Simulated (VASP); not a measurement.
# InP in VASP: a series of runs

The runs below take InP through single point, with PBE, r2SCAN.

All numbers are computed with VASP 6.6.1; they aren't measurements. Logs are shortened: lines on timing, memory, paths and dates and some standing lists are left out, and cuts for length are marked.

### Step 1. The cell of the first run

It takes space group R3m (No. 160, trigonal). The conventional cell has a = 4.261 Å, b = 4.261 Å, c = 10.115 Å, α = 90.00°, β = 90.00°, γ = 120.00°. In (site symmetry 3m) has 4 P at 2.56 to 2.59 Å within 3.4 Å. P (site symmetry 3m) has 4 In at 2.56 to 2.59 Å within 3.4 Å.

### Step 2. Single point, PBE (epitaxial 111 strain +2.0%)

INCAR reads:

```
SYSTEM = InP
PREC = Accurate
ENCUT = 520
EDIFF = 1E-6
ISMEAR = 0
SIGMA = 0.01
LREAL = .False.
LASPH = .True.
NELM = 80
ALGO = Normal
ISIF = 2
LWAVE = .False.
LCHARG = .False.
GGA = PE
NBANDS = 16
```

KPOINTS reads:

```
Automatic mesh
0
Gamma
  4 4 4
  0 0 0
```

POSCAR reads:

```
InP
1.0
   -0.0620145514      2.9508488361      2.9508488361
    2.9508488361     -0.0620145514      2.9508488361
    2.9508488361      2.9508488361     -0.0620145514
In P
1 1
Direct
   -0.0016536349     -0.0016536349     -0.0016536349
    0.2516536349      0.2516536349      0.2516536349
```

Potentials or basis: VASP PAW PBE potentials, release 64 (In_d, P).

Launch:

```
$ cat potpaw_PBE.64/In_d/POTCAR potpaw_PBE.64/P/POTCAR > POTCAR
$ mpirun -np 1 vasp_std > vasp.out
```

OUTCAR:

```text
SYSTEM = InP
   PREC = Accurate
   ENCUT = 520
   EDIFF = 1E-6
   ISMEAR = 0
   LREAL = .False.
   LASPH = .True.
   NELM = 80
   ISIF = 2
   GGA = PE

 ion  position               nearest neighbor table
   1  0.998  0.998  0.998-   2 2.56   2 2.59   2 2.59   2 2.59
   2  0.252  0.252  0.252-   1 2.56   1 2.59   1 2.59   1 2.59

  LATTYP: Found a trigonal (rhomboedric) cell.
 ALAT       =     4.1735912008
 COS(alpha) =     0.4788784133

  Lattice vectors:

 A1 = (  -0.0620145514,   2.9508488361,   2.9508488361)
 A2 = (   2.9508488361,  -0.0620145514,   2.9508488361)
 A3 = (   2.9508488361,   2.9508488361,  -0.0620145514)

Analysis of symmetry for initial positions (statically):
=====================================================================
 Subroutine PRICEL returns:
 Original cell was already a primitive cell.

 Routine SETGRP: Setting up the symmetry group for a
 trigonal (rhombohedral) supercell.

 Subroutine GETGRP returns: Found  6 space group operations
 (whereof  6 operations were pure point group operations)
 out of a pool of 12 trial point group operations.

The static configuration has the point symmetry C_3v.

Analysis of symmetry for dynamics (positions and initial velocities):
=====================================================================
 Subroutine PRICEL returns:
 Original cell was already a primitive cell.

 Routine SETGRP: Setting up the symmetry group for a
 trigonal (rhombohedral) supercell.

 Subroutine GETGRP returns: Found  6 space group operations
 (whereof  6 operations were pure point group operations)
 out of a pool of 12 trial point group operations.

The dynamic configuration has the point symmetry C_3v.

 Subroutine INISYM returns: Found  6 space group operations
 (whereof  6 operations are pure point group operations),
 and found     1 'primitive' translations

----------------------------------------------------------------------------------------

                                     Primitive cell

  volume of cell :      53.0088

  direct lattice vectors                    reciprocal lattice vectors
    -0.062014551  2.950848836  2.950848836    -0.164192724  0.167717446  0.167717446
     2.950848836 -0.062014551  2.950848836     0.167717446 -0.164192724  0.167717446
     2.950848836  2.950848836 -0.062014551     0.167717446  0.167717446 -0.164192724

  length of vectors
     4.173591201  4.173591201  4.173591201     0.288474495  0.288474495  0.288474495

  position of ions in fractional coordinates (direct lattice)
     0.998346365  0.998346365  0.998346365
     0.251653635  0.251653635  0.251653635

  ion indices of the primitive-cell ions
   primitive index   ion index
                 1           1
                 2           2

----------------------------------------------------------------------------------------

 KPOINTS: Automatic mesh

Automatic generation of k-mesh.
 Grid dimensions read from file:
 generate k-points for:    4    4    4

 Generating k-lattice:

  Cartesian coordinates                     Fractional coordinates (reciprocal lattice)
    -0.041048181  0.041929362  0.041929362     0.250000000 -0.000000000 -0.000000000
     0.041929362 -0.041048181  0.041929362    -0.000000000  0.250000000 -0.000000000
     0.041929362  0.041929362 -0.041048181    -0.000000000 -0.000000000  0.250000000

  Length of vectors
     0.072118624  0.072118624  0.072118624

  Shift w.r.t. Gamma in fractional coordinates (k-lattice)
     0.000000000  0.000000000  0.000000000

 Subroutine IBZKPT returns following result:
 ===========================================

 Found     13 irreducible k-points:

 Following reciprocal coordinates:
            Coordinates               Weight
  0.000000  0.000000  0.000000      1.000000
  0.250000  0.000000 -0.000000      6.000000
  0.500000  0.000000 -0.000000      3.000000
  0.250000  0.250000 -0.000000      6.000000
  0.500000  0.250000 -0.000000     12.000000
 -0.250000  0.250000  0.000000      6.000000
  0.500000  0.500000 -0.000000      3.000000
  0.250000  0.250000  0.250000      2.000000
  0.500000  0.250000  0.250000      6.000000
 -0.250000  0.250000  0.250000      6.000000
  0.500000  0.500000  0.250000      6.000000
 -0.250000  0.500000  0.250000      6.000000
  0.500000  0.500000  0.500000      1.000000
   k-points           NKPTS =     13   k-points in BZ     NKDIM =     13   number of bands    NBANDS=     16
   number of dos      NEDOS =    301   number of ions     NIONS =      2
   total plane-waves  NPLWV =  32768
   dimension x,y,z NGX =    32 NGY =   32 NGZ =   32
   dimension x,y,z NGXF=    64 NGYF=   64 NGZF=   64
   ions per type =               1   1
   NGX,Y,Z   is equivalent  to a cutoff of  12.75, 12.75, 12.75 a.u.
   NGXF,Y,Z  is equivalent  to a cutoff of  25.49, 25.49, 25.49 a.u.
 SYSTEM =  InP
   PREC   = accura    normal or accurate (medium, high low for compatibility)
   ISTART =      0    job   : 0-new  1-cont  2-samecut
   ICHARG =      2    charge: 1-file 2-atom 10-const
   ISPIN  =      1    spin polarized calculation?
   LNONCOLLINEAR =      F non collinear calculations
   LSORBIT =      F    spin-orbit coupling
   LASPH  =      T    aspherical Exc in radial PAW
   ENCUT  =  520.0 eV  38.22 Ry    6.18 a.u.   7.76  7.76  7.76*2*pi/ulx,y,z
   NELM   =     80;   NELMIN=  2; NELMDL= -5     # of ELM steps
   EDIFF  = 0.1E-05   stopping-criterion for ELM
   LREAL  =      F    real-space projection
   EDIFFG = 0.1E-04   stopping-criterion for IOM
   NSW    =      0    number of steps for IOM
   IBRION =     -1    ionic relax: 0-MD 1-quasi-New 2-CG
   NFREE  =      0    steps in history (QN), initial steepest desc. (CG)
   ISIF   =      2    stress and relaxation
   ISYM   =      2    0-nonsym 1-usesym 2-fastsym
   POTIM  = 0.5000    time-step for ionic-motion
   TEBEG  =    0.0;   TEEND  =   0.0 temperature during run
   PSTRESS=    0.0 pullay stress
   NELECT =      18.0000    total number of electrons
   NUPDOWN=      -1.0000    fix difference up-down
   EMIN   =  10.00;   EMAX   =-10.00  energy-range for DOS
   EFERMI =   0.00;   METHOD = LEGACY
   ISMEAR =     0;   SIGMA  =   0.01  broadening in eV -4-tet -1-fermi 0-gaus
   EFERMI_NEDOS =   21; number of points for ismear=-14 and -15
   IALGO  =     38    algorithm
   IMIX   =      4    mixing-type and parameters
     AMIX     =   0.40;   BMIX     =  1.00
     AMIX_MAG =   1.60;   BMIX_MAG =  1.00
  volume/ion in A,a.u.               =      26.50       178.86
  Fermi-wavevector in a.u.,A,eV,Ry     =   1.142132  2.158316 17.748329  1.304465
  Thomas-Fermi vector in A             =   2.278831
   LORBIT       =      0    0 simple, 1 ext, 2 COOP (PROOUT), +10 PAW based schemes
   GGA     = PE    functional components
   LHFCALC =     F    Hartree Fock is set to
   AEXX    =    0.0000 exact exchange contribution
   IVDW    =     0    specifies the selected vdW correction
   LEPSILON=     F    determine dielectric tensor
   LRPA    =     F    only Hartree local field effects (RPA)
 non-spin polarized calculation
 Gauss-broadening in eV      SIGMA  =   0.01
  energy-cutoff  :      520.00
  volume of cell :       53.01
 maximum number of plane-waves:      1440
 NGX is ok and might be reduce to    32
   NGX = 15   NGY = 15   NGZ = 15

 number of electron      17.9999999 magnetization

 Free energy of the ion-electron system (eV)
  ---------------------------------------------------
  ext. energy  EPLUGINS =         0.00000000
  ---------------------------------------------------
  free energy    TOTEN  =        -8.29158485 eV

  energy without entropy =       -8.29158485  energy(sigma->0) =       -8.29158485

 E-fermi :   4.8978     XC(G=0):  -9.0366

 val. band max:        4.7856967925   @ k =   0.0000   0.0000   0.0000
 cond. band min:       5.0866718509   @ k =   0.0000   0.0000   0.0000
 fundamental gap:      0.3009750584
 Fermi energy:         4.8977584264

 k-point     1 :       0.0000    0.0000    0.0000
  band No.  band energies     occupation
      1      -9.4625      2.00000
      2      -9.4594      2.00000
      3      -9.4594      2.00000
      4      -9.3350      2.00000
      5      -9.3350      2.00000
      6      -6.4955      2.00000
[... 8 lines left out ...]
     15      14.0288      0.00000
     16      14.0288      0.00000

 k-point     2 :       0.2500    0.0000   -0.0000
  band No.  band energies     occupation
      1      -9.5064      2.00000
      2      -9.4427      2.00000
      3      -9.4412      2.00000
      4      -9.3339      2.00000
      5      -9.3314      2.00000
      6      -5.8857      2.00000
[... 8 lines left out ...]
     15      13.3594      0.00000
     16      13.7467      0.00000

 k-point     3 :       0.5000    0.0000   -0.0000
  band No.  band energies     occupation
      1      -9.5499      2.00000
      2      -9.4297      2.00000
      3      -9.4287      2.00000
      4      -9.3268      2.00000
      5      -9.3214      2.00000
      6      -4.9652      2.00000
[... 8 lines left out ...]
     15      14.9144      0.00000
     16      15.2916      0.00000

 k-point     4 :       0.2500    0.2500   -0.0000
  band No.  band energies     occupation
      1      -9.5429      2.00000
      2      -9.4200      2.00000
      3      -9.4157      2.00000
      4      -9.3536      2.00000
      5      -9.3204      2.00000
      6      -5.6667      2.00000
[... 8 lines left out ...]
     15      14.5765      0.00000
     16      16.4086      0.00000
[... 115 lines left out ...]
 k-point    11 :       0.5000    0.5000    0.2500
  band No.  band energies     occupation
      1      -9.5811      2.00000
      2      -9.4099      2.00000
      3      -9.3956      2.00000
      4      -9.3498      2.00000
      5      -9.3154      2.00000
      6      -4.6291      2.00000
[... 8 lines left out ...]
     15      15.4444      0.00000
     16      16.4889      0.00000

 k-point    12 :      -0.2500    0.5000    0.2500
  band No.  band energies     occupation
      1      -9.5834      2.00000
      2      -9.4111      2.00000
      3      -9.3800      2.00000
      4      -9.3513      2.00000
      5      -9.3219      2.00000
      6      -4.2687      2.00000
[... 8 lines left out ...]
     15      15.6966      0.00000
     16      16.4652      0.00000

 k-point    13 :       0.5000    0.5000    0.5000
  band No.  band energies     occupation
      1      -9.5689      2.00000
      2      -9.4244      2.00000
      3      -9.4244      2.00000
      4      -9.3213      2.00000
      5      -9.3213      2.00000
      6      -4.8285      2.00000
[... 8 lines left out ...]
     15      15.2536      0.00000
     16      15.2536      0.00000

------------------------ aborting loop because EDIFF is reached ----------------------------------------

  FORCE on cell =-STRESS in cart. coord.  units (eV):
  Direction    XX          YY          ZZ          XY          YZ          ZX
  --------------------------------------------------------------------------------------
  -------------------------------------------------------------------------------------
  Total       -0.0026507     -0.0026507     -0.0026507      0.2723080      0.2723080      0.2723080
  in kB       -0.0801159     -0.0801159     -0.0801159      8.2304356      8.2304356      8.2304356
  external PRESSURE =      -0.0801159 kB  Pullay stress =       0.0000000 kB

 VOLUME and BASIS-vectors are now :
 -----------------------------------------------------------------------------
  energy-cutoff  :      520.00
  volume of cell :       53.01
      direct lattice vectors                 reciprocal lattice vectors
    -0.062014551  2.950848836  2.950848836    -0.164192724  0.167717446  0.167717446
     2.950848836 -0.062014551  2.950848836     0.167717446 -0.164192724  0.167717446
     2.950848836  2.950848836 -0.062014551     0.167717446  0.167717446 -0.164192724

 POSITION                                       TOTAL-FORCE (eV/Angst)
 -----------------------------------------------------------------------------------
      5.83003      5.83003      5.83003        -0.001736     -0.001736     -0.001736
      1.46958      1.46958      1.46958         0.001736      0.001736      0.001736
 -----------------------------------------------------------------------------------
    total drift:                                0.000180      0.000180      0.000180

  FREE ENERGIE OF THE ION-ELECTRON SYSTEM (eV)
  ---------------------------------------------------
  free  energy   TOTEN  =        -8.2915848489 eV

  energy  without entropy=       -8.2915848489  energy(sigma->0) =       -8.29158485
```

It took 10 s on 1 thread of Intel Xeon 8259CL, shared host; peak memory 0.17 GiB.

What came out:

```yaml
Free_energy: -8.2916 eV
Pressure: 0.0 GPa
Largest_force: 0.003 eV/Å
Band_gap_on_the_k_mesh: 0.30 eV, direct
```

Forces on the atoms (eV/Å):
```
In  -0.002 -0.002 -0.002
P    0.002  0.002  0.002
```

Levels at points of the mesh, in eV from the valence-band top:
| k point | band 5 | band 6 | band 7 | band 8 | band 9 | band 10 | band 11 | band 12 | band 13 | band 14 |
| --- | --- | --- | --- | --- | --- | --- | --- | --- | --- | --- |
| (0.00, 0.00, 0.00) | -14.12 | -11.28 | -0.16 | -0.16 | 0.00 | 0.30 | 3.85 | 3.85 | 4.20 | 8.23 |
| (0.50, 0.00, 0.00) | -14.11 | -9.75 | -5.61 | -1.02 | -0.91 | 1.33 | 4.68 | 4.76 | 6.87 | 9.13 |
| (0.50, 0.50, 0.00) | -14.09 | -9.12 | -5.66 | -2.36 | -2.16 | 1.66 | 2.19 | 8.65 | 9.12 | 9.24 |
| (0.50, 0.50, 0.50) | -14.11 | -9.61 | -5.52 | -1.12 | -1.12 | 1.00 | 4.53 | 4.53 | 6.84 | 9.20 |

Caveat: the k points lie up to 0.45 Å⁻¹ apart; the cell differs from its parent crystal (epitaxial 111 strain +2.0%); spin-orbit coupling is left out, which moves the levels of the heavy elements.

### Step 3. Single point, r2SCAN

This run uses another cell than the first one, of 25.77 Å³/atom, 0.972 times its volume.

POSCAR reads:

```
InP
1.0
    0.0000000000      2.9537876348      2.9537876348
    2.9537876348      0.0000000000      2.9537876348
    2.9537876348      2.9537876348      0.0000000000
In P
1 1
Direct
    0.0000000000      0.0000000000      0.0000000000
    0.2500000000      0.2500000000      0.2500000000
```

INCAR.step1 reads:

```
PREC     = Accurate       # precision mode
ENCUT    = 520            # plane-wave cutoff, eV
ISMEAR   = 0              # smearing method
SIGMA    = 0.01           # smearing width, eV
LREAL    = F              # projectors in reciprocal space
LASPH    = T              # aspherical terms in the spheres
NELM     = 80             # most SCF steps
NBANDS   = 16             # bands
GGA      = PE             # functional
ALGO     = Normal         # electronic algorithm
EDIFF    = 1E-4           # SCF threshold, eV
LWAVE    = T              # write WAVECAR
LCHARG   = F              # write CHGCAR
```

INCAR.step2 reads:

```
PREC     = Accurate       # precision mode
ENCUT    = 520            # plane-wave cutoff, eV
EDIFF    = 1E-6           # SCF threshold, eV
ISMEAR   = 0              # smearing method
SIGMA    = 0.01           # smearing width, eV
LREAL    = F              # projectors in reciprocal space
LASPH    = T              # aspherical terms in the spheres
NELM     = 80             # most SCF steps
ALGO     = Normal         # electronic algorithm
ISIF     = 2              # what is computed and relaxed
LWAVE    = F              # write WAVECAR
LCHARG   = F              # write CHGCAR
METAGGA  = R2SCAN         # meta-GGA
LMIXTAU  = T            
NBANDS   = 16             # bands
ISTART   = 1
```

KPOINTS reads:

```
regular mesh
0
Gamma
  8 8 8
```

Potentials or basis: VASP PAW PBE potentials, release 64 (In_d, P).

Launch:

```
$ cat potpaw_PBE.64/In_d/POTCAR potpaw_PBE.64/P/POTCAR > POTCAR
$ cp INCAR.step1 INCAR
$ mpirun -np 1 vasp_std > vasp.out
$ cp INCAR.step2 INCAR
$ mpirun -np 1 vasp_std > vasp.out
```

Wall time 66 s (1 thread of Intel Xeon 8259CL, shared host); peak memory 0.19 GiB.

It converged, with:

| Item | Value |
| --- | --- |
| Free energy | -32.2973 eV |
| Pressure | -0.1 GPa |
| Band gap on the k mesh | 1.03 eV, direct |

Levels at points of the mesh, in eV from the valence-band top:
```
           k point  band 6  band 7  band 8  band 9  band 10  band 11  band 12  band 13
(0.00, 0.00, 0.00)  -11.84    0.00    0.00    0.00     1.03     4.44     4.44     4.44
(0.50, 0.00, 0.00)  -10.11   -5.75   -0.97   -0.97     1.80     5.16     5.16     7.50
(0.50, 0.50, 0.00)   -9.46   -5.77   -2.33   -2.33     2.04     2.55     9.73    10.15
```

Caveat: the PAW data sets were made with another functional, which shifts forces and pressure a little; spin-orbit coupling is left out, which moves the levels of the heavy elements. r2SCAN opens gaps a little over a GGA but as a rule still falls short of measured ones.

### Step 4. Single point, PBE (epitaxial 111 strain -3.0%)

INCAR reads:

```
  ALGO = Normal
  EDIFF = 1E-6
  ENCUT = 520
  GGA = PE
  ISIF = 2
  ISMEAR = -1
  LASPH = T
  LCHARG = F
  LREAL = F
  LWAVE = F
  NBANDS = 16
  NELM = 80
  PREC = Accurate
  SIGMA = 0.02
```

KPOINTS reads:

```
k-points
0
Gamma
  8 8 8
```

POSCAR reads:

```
InP
1.0
    0.0947695336      2.9599435394      2.9599435394
    2.9599435394      0.0947695336      2.9599435394
    2.9599435394      2.9599435394      0.0947695336
In P
1 1
Direct
    0.0028017858      0.0028017858      0.0028017858
    0.2471982142      0.2471982142      0.2471982142
```

Launch:

```
$ cat potpaw_PBE.64/In_d/POTCAR potpaw_PBE.64/P/POTCAR > POTCAR
$ mpirun -np 1 vasp_std > vasp.out
```

Run time: 46 s. Hardware: 1 thread of Intel Xeon 8259CL, shared host; peak memory 0.2 GiB.

The run converged. Its results:

- Free energy: -8.3352 eV
- Pressure: 4.7 GPa
- Largest force: 0.013 eV/Å
- Band gap on the k mesh: 0.62 eV, direct

Forces in eV/Å, atoms in the order of the input:
```
In   0.007  0.007  0.007
P   -0.007 -0.007 -0.007
```

Stress tensor (GPa, compression positive):
```
 4.71 -1.48 -1.48
-1.48  4.71 -1.48
-1.48 -1.48  4.71
```

Levels at points of the mesh, in eV from the valence-band top:
```csv
k point,band 5,band 6,band 7,band 8,band 9,band 10,band 11,band 12,band 13,band 14
"(0.00, 0.00, 0.00)",-14.19,-11.77,-0.37,0.00,0.00,0.62,3.71,4.16,4.16,8.57
"(0.50, 0.00, 0.00)",-14.17,-9.92,-5.90,-1.30,-1.05,1.27,4.58,4.66,6.97,9.46
"(0.50, 0.50, 0.00)",-14.15,-9.30,-5.95,-2.67,-2.32,1.50,2.25,8.94,9.48,9.86
"(0.50, 0.50, 0.50)",-14.18,-10.15,-6.09,-0.92,-0.92,1.86,4.94,4.94,7.02,9.37
```

Caveat: the cell differs from its parent crystal (epitaxial 111 strain -3.0%); spin-orbit coupling is left out, which moves the levels of the heavy elements.

### Step 5. Overview

```csv
level,cell,k mesh,smearing,gap on the mesh (eV),pressure (GPa)
PBE,"a = 4.174 Å, angles 61.4°, 2 atoms",4 × 4 × 4,gaussian 0.01 eV,0.30,0.0
r2SCAN,"a = 4.177 Å, angles 60.0°, 2 atoms",8 × 8 × 8,gaussian 0.01 eV,1.03,-0.1
PBE,"a = 4.187 Å, angles 57.9°, 2 atoms",8 × 8 × 8,fermi-dirac 0.02 eV,0.62,4.7
```

Alike in all rows: task single point; potentials or basis VASP PAW PBE potentials, release 64 (In_d, P); no spin polarisation; cutoff (eV) 520.

Caveats: some runs use coarse meshes; spin-orbit coupling is left out, which moves the levels of the heavy elements; the PAW data sets were made with another functional, which shifts forces and pressure a little (some runs).

Total energies depend on the potentials used, so only differences within one code and one set of settings carry meaning.
